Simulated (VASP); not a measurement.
**SnAs2Se: single point with PBE**

Crystal: SnAs2Se.

```
CELL_PARAMETERS angstrom
5.61452 0.00000 0.00000
-1.82943 6.41020 0.00000
-0.16444 -3.40078 6.25617
ATOMIC_POSITIONS crystal
Sn 0.28153 0.57607 0.79593
Sn 0.87170 0.97628 0.95269
As 0.70372 0.70872 0.44783
As 0.67292 0.26061 0.30147
As 0.26663 0.65527 0.42645
As 0.38891 0.06545 0.94857
Se 0.54629 0.12787 0.56473
Se 0.76828 0.62975 0.06234
```

```
Program                : VASP 6.6.1
Task                   : single point
Functional             : PBE
Potentials or basis    : VASP PAW PBE potentials, release 64 (Sn_d, As, Se)
Cutoff                 : 520 eV
k mesh                 : 4 × 4 × 4
Occupations            : gaussian, width 0.1 eV
Spin                   : no spin polarisation
Dipole correction      : no
Further INCAR settings : ALGO = Normal; EDIFF = 1e-06; NBANDS = 40
```

- Pressure: 0.4 GPa
- Largest force: 0.567 eV/Å
- Band gap on the k mesh: zero (bands 30 and 31 overlap by 0.42 eV)

Forces on the atoms (eV/Å):
```
Sn  -0.035 -0.158  0.076
Sn   0.142  0.151  0.032
As   0.558 -0.102 -0.014
As   0.056 -0.064 -0.006
As  -0.312  0.310  0.044
As   0.004  0.032  0.008
Se  -0.307 -0.257  0.000
Se  -0.106  0.089 -0.140
```

Stress tensor (GPa, compression positive):
```
 1.20  0.08 -0.38
 0.08 -0.44  0.24
-0.38  0.24  0.52
```

Levels at points of the mesh, in eV from the Fermi level:
```csv
k point,band 26,band 27,band 28,band 29,band 30,band 31,band 32,band 33,band 34,band 35
"(0.00, 0.00, 0.00)",-2.19,-1.79,-1.59,-0.92,-0.24,0.23,0.84,1.45,1.83,2.17
"(0.50, 0.00, 0.00)",-1.70,-1.27,-0.79,-0.49,0.35,0.59,0.79,0.96,1.48,1.75
"(0.00, 0.50, 0.00)",-2.29,-2.04,-1.79,-1.23,-0.72,0.33,0.74,1.02,1.60,2.01
"(0.50, 0.50, 0.00)",-2.30,-1.63,-0.92,-0.44,0.23,0.47,0.81,1.11,1.47,2.05
"(0.00, 0.00, 0.50)",-2.44,-1.73,-1.17,-0.81,-0.49,0.29,0.76,1.61,1.80,2.02
"(0.50, 0.00, 0.50)",-1.86,-1.70,-1.21,-1.02,-0.06,0.38,0.96,1.49,1.74,2.21
"(0.00, 0.50, 0.50)",-2.24,-1.72,-1.39,-1.16,-0.52,0.15,0.73,1.34,1.66,2.02
"(0.50, 0.50, 0.50)",-1.71,-1.41,-1.19,-0.92,-0.62,0.57,0.80,1.07,1.56,1.77
```

It took 11 min on 1 thread of Intel Xeon 8259CL, on a shared host, peak memory 0.52 GiB.

Caveat: spin-orbit coupling is left out, which moves the levels of the heavy elements.
